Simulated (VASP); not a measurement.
Input of a VASP 6.6.1 run:

File INCAR:

```
SYSTEM = Zr2CO2
PREC     = Accurate       ! precision mode
ENCUT    = 520            ! plane-wave cutoff, eV
EDIFF    = 1E-6           ! SCF threshold, eV
ISMEAR   = 0              ! smearing method
SIGMA    = 0.04           ! smearing width, eV
LREAL    = .FALSE.        ! projectors in reciprocal space
LASPH    = .TRUE.         ! aspherical terms in the spheres
NELM     = 120            ! most SCF steps
ALGO     = Normal         ! electronic algorithm
ISIF     = 2              ! what is computed and relaxed
LWAVE    = .FALSE.        ! write WAVECAR
LCHARG   = .FALSE.        ! write CHGCAR
LDIPOL   = .TRUE.       
IDIPOL   = 3            
DIPOL    = 0.5 0.5 0.616
GGA      = PS             ! functional
IVDW     = 13             ! dispersion correction
NBANDS   = 28             ! bands
GGA_COMPAT= .FALSE.      
NELMDL   = -8
```

KPOINTS

```
regular mesh
0
G
  12 12 1
  0 0 0
```

File POSCAR:

```
Zr2CO2
1.0
    3.1986848146      0.0000000000      0.0000000000
   -1.5993424073      2.7701423081      0.0000000000
    0.0000000000      0.0000000000     25.9200000000
O Zr C
2 2 1
Direct
    0.0000000000      0.0000000000      0.5253513171
    0.3333333333      0.6666666667      0.7064825548
    0.3333333333      0.6666666667      0.5619471121
    0.0000000000      0.0000000000      0.6697389336
    0.6666666667      0.3333333333      0.6158326150
```

Potentials or basis: VASP PAW PBE potentials, release 64 (O, Zr_sv, C).

Run with:

```bash
$ cat potpaw_PBE.64/O/POTCAR potpaw_PBE.64/Zr_sv/POTCAR potpaw_PBE.64/C/POTCAR > POTCAR
$ mpirun -np 1 vasp_std > vasp.out
```

(1) What does it give for the band gap on the k mesh?

(2) Estimate the largest force.

## Answers

(1) 0.72 eV (least direct gap 1.67 eV).

(2) 0.095 eV/Å.

Caveat: semilocal functionals underestimate gaps, and a narrow one can read as zero; the PAW data sets were made with another functional, which shifts forces and pressure a little.

Run time: the PBEsol+D4 single point behind this (5 atoms in its input) needed 3 min on one MPI rank of Intel Xeon Platinum 8375C (Ice Lake). The host was shared with other jobs.
